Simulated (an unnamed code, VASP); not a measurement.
# Nb2Te in VASP and in the unnamed code

```
CELL_PARAMETERS angstrom
0.00000 6.25613 2.84246
1.73715 0.00000 2.84246
1.73715 6.25613 0.00000
ATOMIC_POSITIONS crystal
Nb 0.83044 0.50015 0.49985
Nb 0.50015 0.83044 0.16956
Te 0.00321 0.00321 0.99679
```

Change from the starting cell: the structure that the rattled cell fell into.

Alike in both runs: task single point; functional PBE; k mesh 6 × 6 × 6; occupations gaussian, width 0.1 eV; no spin polarisation.

|  | VASP | unnamed code |
| --- | --- | --- |
| version | VASP 6.6.1 | unnamed code |
| potentials or method | VASP PAW PBE potentials, release 64 (Nb_sv, Te), cutoff 520 eV | scalar-relativistic, plane waves, PAW |
| valence electrons in the cell | 32 | 42 |

The unnamed code gave:

```
gap on the k mesh at the Fermi level (eV)                     : none
pressure (GPa)                                                : -0.1
traceless stress, the component that is largest in VASP (GPa) : 0.22
rms of the force components (eV/Å)                            : 0.029
```

Question: Which values does VASP return?

Answer: gap on the k mesh at the Fermi level (eV): none; pressure (GPa): -0.4; traceless stress, the component that is largest in VASP (GPa): 0.24; rms of the force components (eV/Å): 0.028.

Atom by atom the forces differ by 0.003 eV/Å (rms over components). A gap of «none» marks a metal or a gap that the smearing closes. VASP's potentials hold 32 valence electrons a cell and the unnamed code's 42, so a difference there can come from the potentials and not from the codes.

The k mesh is coarse, so the values compare programs but aren't converged. Spin-orbit coupling is off throughout.

Time and hardware:

- unnamed code: 6.2 s of wall time on 1 thread of an Intel Xeon at 2.7 GHz, started by `dft run input.yaml --threads 1 --pin off --max-ram 2560MiB --backend cpu --events-out ev --progress --plain --runs-dir out`.

Each time is that of a single run on a shared host, so it is rough. A run may also have computed things that aren't shown. The unnamed code was a development build.
